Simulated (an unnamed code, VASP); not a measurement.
# One calculation of LaRu2, two programs

```xyz
6
Lattice="0.0000 3.7998 3.7998 3.7998 0.0000 3.7998 3.7998 3.7998 0.0000" Properties=species:S:1:pos:R:3 pbc="T T T"
La    0.0000    0.0000    0.0000
La    1.8999    1.8999    1.8999
Ru    4.7497    4.7497    4.7497
Ru    4.7497    2.8498    2.8498
Ru    2.8498    2.8498    4.7497
Ru    2.8498    4.7497    2.8498
```

Alike in both runs: task single point; functional r2SCAN; k mesh 4 × 4 × 4; no spin polarisation.

|  | VASP | unnamed code |
| --- | --- | --- |
| version | VASP 6.6.1 | unnamed code |
| potentials or method | VASP PAW PBE potentials, release 64 (La, Ru_pv) | PAW plane waves |
| plane-wave cutoff (eV) | 550 | 500 |
| occupations | fermi-dirac, width 0.1 eV | fermi-dirac |
| valence electrons in the cell | 78 | 86 |

|  | VASP | unnamed code | unnamed code less VASP |
| --- | --- | --- | --- |
| gap on the k mesh at the Fermi level (eV) | none | none | - |
| pressure (GPa) | 5.1 | 4.8 | -0.30 |

VASP's potentials were made for PBE, not for r2SCAN. A gap of «none» marks a metal or a gap that the smearing closes. VASP's potentials hold 78 valence electrons a cell and the unnamed code's 86, so a difference there can come from the potentials and not from the codes.

Spin-orbit coupling is off throughout.

Time and hardware:

- unnamed code: 3 s of wall time on 1 thread of an AMD EPYC 9R45 (Zen 5), started by `dft run input.yaml --threads 1 --pin off --max-ram 2560MiB --backend cpu --events-out ev --progress --plain --runs-dir out`.

Each run was timed once on a shared host, so it is rough. A time includes anything else that the run computed. The unnamed code was a development build. These times show the scale of the cost.
